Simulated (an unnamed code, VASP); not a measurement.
Te in VASP and in the unnamed code

INCAR

```
SYSTEM = Te
PREC = Accurate
ENCUT = 520
EDIFF = 1E-7
ISMEAR = -1
SIGMA = 0.08
LREAL = .FALSE.
LASPH = .TRUE.
NELM = 60
ALGO = Normal
ISIF = 2
LWAVE = .FALSE.
LCHARG = .FALSE.
GGA = PE
NBANDS = 16
```

The input KPOINTS:

```
Automatic mesh
0
G
  9 9 6
  0 0 0
```

POSCAR

```
Te
1.0
    4.5166640738      0.0000000000      0.0000000000
   -2.2583320370      3.9115458283      0.0000000000
    0.0000000000      0.0000000000      6.0029694676
Te
3
Direct
    0.7450000000      0.0000000000      0.3333333333
    0.0000000000      0.7450000000      0.6666666667
    0.2550000000      0.2550000000      0.0000000000
```

Input for the unnamed code:

```yaml
crystal:
  lattice:
    - [4.5166640738, 0.0, 0.0]
    - [-2.258332037, 3.9115458283, 0.0]
    - [0.0, 0.0, 6.0029694676]
  atoms:
    - { symbol: Te, position: [0.745, 0.0, 0.3333333333] }
    - { symbol: Te, position: [0.0, 0.745, 0.6666666667] }
    - { symbol: Te, position: [0.255, 0.255, 0.0] }
kpoints:
  mp_grid: { grid: [9, 9, 6] }
  band_path:
    path:
      - [0.0, 0.0, 0.0]
      - [0.5, 0.0, 0.0]
      - [0.3333333333, 0.3333333333, 0.0]
      - [0.0, 0.0, 0.0]
      - [0.0, 0.0, 0.5]
      - [0.5, 0.0, 0.5]
      - [0.3333333333, 0.3333333333, 0.5]
      - [0.0, 0.0, 0.5]
      - [0.5, 0.0, 0.5]
    npoints: 5
scf:
  occupations: { method: fermi_dirac, width: 0.08 }
hamiltonian:
  xc: pbe
  pseudopotentials: { kind: all_electron, lapw: { basis_error: 0.0005 } }
output:
  forces: true
  stress: true
  eigenvalues: true
```

Change from the starting cell: volume scaled by 1.04.

Alike in both runs: task single point; functional PBE; k mesh 9 × 9 × 6; occupations fermi-dirac, width 0.08 eV; no spin polarisation.

|  | VASP | unnamed code |
| --- | --- | --- |
| version | VASP 6.6.1 | unnamed code |
| potentials or method | VASP PAW PBE potentials, release 64 (Te), cutoff 520 eV | all-electron LAPW, scalar-relativistic |

VASP gave:

| Property | Result |
| --- | --- |
| pressure (GPa) | 1.1 |
| traceless stress, the component that is largest in VASP (GPa) | 0.06 |
| rms of the force components (eV/Å) | 0.209 |

Task: Which values does the unnamed code return?

Result: Pressure (GPa): 1.1; traceless stress, the component that is largest in VASP (GPa): 0.03; rms of the force components (eV/Å): 0.198.

Atom by atom the forces differ by 0.010 eV/Å (rms over components). The unnamed code ran all-electron here, and VASP with PAW potentials.

Spin-orbit coupling is off throughout.

Time and hardware:

|  | VASP | unnamed code |
| --- | --- | --- |
| wall time | not given | 51 s |
| run on | 1 core | 1 thread |
| processor | Intel Xeon 6975P-C (Granite Rapids) | Intel Xeon 6975P-C (Granite Rapids) |
| launch command | `mpirun -np 1 vasp_std > vasp.out` | `dft run input.yaml --threads 1 --pin off --max-ram 4096MiB --backend cpu --events-out ev --progress --plain --runs-dir out` |

Each time is that of a single run on a host shared with other jobs, which can slow it. A time includes anything else that the run computed. The unnamed code was a development build.
